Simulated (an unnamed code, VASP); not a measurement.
**TiO in VASP and in the unnamed code**

```
CELL_PARAMETERS angstrom
2.85147 -0.01867 0.02528
-1.44190 2.50072 -0.01402
0.04936 -0.00310 5.63667
ATOMIC_POSITIONS crystal
Ti 0.36304 0.67074 0.25687
Ti 0.68647 0.33455 0.72170
O 0.01988 0.06817 0.99151
O 0.05800 0.02437 0.49667
```

Change from the starting cell: kmesh displaced: [4, 4, 1] Gamma-centred.

Alike in both runs: task single point; functional r2SCAN; k mesh 4 × 4 × 1; occupations gaussian, width 0.1 eV; no spin polarisation.

|  | VASP | unnamed code |
| --- | --- | --- |
| version | VASP 6.6.1 | unnamed code |
| potentials or method | VASP PAW PBE potentials, release 64 (Ti_sv, O), cutoff 520 eV | scalar-relativistic, plane waves, PAW |
| valence electrons in the cell | 36 | 36 |

```csv
,VASP,unnamed code,unnamed code less VASP
gap on the k mesh at the Fermi level (eV),0.11,0.11,+0.002
least direct gap on the mesh (eV),0.41,0.41,-0.001
pressure (GPa),-2.9,-4.5,-1.60
"traceless stress, the component that is largest in VASP (GPa)",4.05,3.72,-0.334
rms of the force components (eV/Å),1.175,1.157,-0.0188
```

VASP's potentials were made for PBE, not for r2SCAN. Atom by atom the forces differ by 0.020 eV/Å (rms over components). With one functional, cell and mesh, what is left measures potentials, basis and numerics.

The k mesh is coarse, so the values compare programs but aren't converged.

Time and hardware:

|  | VASP | unnamed code |
| --- | --- | --- |
| wall time | not given | 5.6 s |
| run on | 1 core | 1 thread |
| processor | Intel Xeon 6975P-C (Granite Rapids) | Arm Neoverse V2 |
| launch command | `mpirun -np 1 vasp_std > vasp.out` | `dft run input.yaml --threads 1 --pin off --max-ram 2560MiB --backend cpu --events-out ev --progress --plain --runs-dir out` |

Each time is that of a single run on a host shared with other jobs, which can slow it. A time includes anything else that the run computed. The unnamed code was a development build.
